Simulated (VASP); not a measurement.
TaRh3N4, 8 atoms in the cell. Symmetry: I4/mmm, No. 139, tetragonal system. The conventional cell has a = 4.380 Å, b = 4.380 Å, c = 8.641 Å, α = 90.00°, β = 90.00°, γ = 90.00°. Ta (site symmetry 4/mmm) has 6 N at 2.16 to 2.19 Å within 2.9 Å. Rh (site symmetry -4m2) has 6 N at 2.16 to 2.19 Å within 2.9 Å. Within 2.9 Å of Rh (site symmetry 4/mmm) lie 6 N at 2.16 to 2.19 Å. Within 2.9 Å of N (site symmetry 4mm) lie 1 Ta at 2.16 Å and 5 Rh at 2.16 to 2.19 Å. N (site symmetry mmm) has 4 Rh at 2.16 to 2.19 Å and 2 Ta at 2.19 Å within 2.9 Å. 

```yaml
Program: VASP 6.6.1
Task: single point
Functional: PBE
Potentials_or_basis: VASP PAW PBE potentials, release 64 (Ta_pv, Rh_pv, N)
Cutoff: 520 eV
k_mesh: 4 × 4 × 4
Occupations: gaussian, width 0.15 eV
Spin: collinear spin, ferromagnetic start
Starting_moments: "[0.0, 1.0, 1.0, 1.0, 0.0, 0.0, 0.0, 0.0] μB"
Dipole_correction: no
Further_INCAR_settings: ALGO = Normal; EDIFF = 1e-06; NBANDS = 52
```

Potentials or basis: VASP PAW PBE potentials, release 64 (Ta_pv, Rh_pv, N).

Launch:

```sh
$ cat potpaw_PBE.64/Ta_pv/POTCAR potpaw_PBE.64/Rh_pv/POTCAR potpaw_PBE.64/N/POTCAR > POTCAR
$ mpirun -np 1 vasp_std > vasp.out
```

Hardware: 1 thread of Intel Xeon 8259CL, with other jobs on the host.

Problem. How long does it take, and how much memory?

Solution. Wall time 3.6 min on 1 thread of Intel Xeon 8259CL (shared host), peak memory 0.29 GiB. Counts: scf iterations 16, k points 13.
